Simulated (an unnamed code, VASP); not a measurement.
## TiSi2: VASP beside the unnamed code

File INCAR:

```
SYSTEM = TiSi2
PREC = Accurate ; ENCUT = 520
EDIFF = 1E-6 ; ISMEAR = 0
SIGMA = 0.15 ; LREAL = .FALSE.
LASPH = .TRUE. ; NELM = 60
ALGO = Normal ; ISIF = 2
LWAVE = .FALSE. ; LCHARG = .FALSE.
GGA = CA ; NBANDS = 17
```

KPOINTS

```
regular mesh
0
G
  18 18 18
  0 0 0
```

Contents of POSCAR:

```
TiSi2
1.0
   -1.4142358918      1.6390264877      4.0241028366
    1.4142358918     -1.6390264877      4.0241028366
    1.4142358918      1.6390264877     -4.0241028366
Ti Si
1 2
Direct
    0.0000000000      0.0000000000      0.0000000000
    0.3188444216      0.3188444216      0.0000000000
    0.6811555784      0.6811555784      0.0000000000
```

Input for the unnamed code:

```yaml
crystal:
  lattice:
    - [-1.4142358918, 1.6390264877, 4.0241028366]
    - [1.4142358918, -1.6390264877, 4.0241028366]
    - [1.4142358918, 1.6390264877, -4.0241028366]
  atoms:
    - { symbol: Ti, position: [0.0, 0.0, 0.0] }
    - { symbol: Si, position: [0.3188444216, 0.3188444216, 0.0] }
    - { symbol: Si, position: [0.6811555784, 0.6811555784, 0.0] }
basis:
  ecutwfc: 520.0
kpoints:
  mp_grid: { grid: [18, 18, 18] }
hamiltonian:
  xc: lda
  pseudopotentials: { kind: paw, paw: { folder: soft_1 } }
scf:
  occupations: { method: gaussian, width: 0.15 }
output:
  forces: true
  stress: true
  eigenvalues: true
```

Alike in both runs: task single point; functional LDA; k mesh 18 × 18 × 18; occupations gaussian, width 0.15 eV; no spin polarisation.

|  | VASP | unnamed code |
| --- | --- | --- |
| version | VASP 6.6.1 | unnamed code |
| potentials or method | VASP PAW LDA potentials, release 64 (Ti_sv, Si) | scalar-relativistic, plane waves, PAW |
| plane-wave cutoff (eV) | 520 | 520 |
| valence electrons in the cell | 20 | 20 |

```csv
,VASP,unnamed code,unnamed code less VASP
gap on the k mesh at the Fermi level (eV),none,none,-
pressure (GPa),16.5,16.3,-0.21
"traceless stress, the component that is largest in VASP (GPa)",3.16,3.10,-0.052
rms of the force components (eV/Å),0.582,0.583,+0.0006
```

The unnamed code warns that its potentials were made for another functional, while VASP's fit it. LDA's correlation is that of Perdew and Zunger in VASP and of Perdew and Wang (1992) in the unnamed code. Atom by atom the forces differ by 0.001 eV/Å (rms over components). A gap of «none» marks a metal or a gap that the smearing closes.

Run times:

- unnamed code: 29 s of wall time on 2 threads of an Arm Neoverse N1, started by `dft run input.yaml --threads 2 --pin off --max-ram 4096MiB --backend cpu --events-out ev --progress --plain --runs-dir out`.

Each time is that of a single run on a shared host, so it is rough. A time includes anything else that the run computed. The unnamed code was a development build. These times show the scale of the cost.
